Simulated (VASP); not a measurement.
Al2O3:

```xyz
10
Lattice="4.6138 0.0000 0.0000 0.0000 9.5633 0.0000 0.0000 0.0000 3.1199" Properties=species:S:1:pos:R:3 pbc="T T T"
Al    4.5352    7.8856    0.0000
Al    0.0785    1.6777    0.0000
Al    2.2283    6.4593    1.5599
Al    2.3854    3.1040    1.5599
O     2.3069    4.7816    1.5599
O     0.5704    7.2016    1.5599
O     1.7365    2.4200    0.0000
O     2.8773    7.1433    0.0000
O     0.0000    0.0000    0.0000
O     4.0434    2.3617    1.5599
```

Base run:

```yaml
Program: VASP 6.6.1
Functional: r2SCAN
Potentials_or_basis: VASP PAW PBE potentials, release 64 (Al, O)
Cutoff: 520 eV
k_mesh: 6 × 3 × 9
Occupations: fermi-dirac, width 0.05 eV
Spin: no spin polarisation
```

Its results: band gap on the k mesh 4.11 eV; pressure -4.2 GPa; largest force 0.213 eV/Å.

Problem. The run is repeated on the same cell with these changes: functional from r2SCAN to PBEsol; further incar settings from ALGO = Normal; EDIFF = 1e-07; NBANDS = 35 to ALGO = Normal; EDIFF = 1e-06; NBANDS = 35. What comes out?

Solution. Band gap on the k mesh 3.42 eV; pressure -2.4 GPa; largest force 0.172 eV/Å.

Caveats: the PAW data sets were made with another functional, which shifts forces and pressure a little; the stress differs along the axes, from -8 to -2 GPa (at least some runs); the stress differs along the axes, from -6 to -0 GPa (at least some runs).

A k mesh can miss the band edges.

Wall-clock times with 10 atoms in the input: PBEsol single point, 76 s; r2SCAN single point, 4.3 min. They ran on one MPI rank of Intel Xeon 6975P-C (Granite Rapids). Launch command: `mpirun -np 1 vasp_std > vasp.out`. Each time covers all that its run computed. The hosts were shared, so the times are rough.
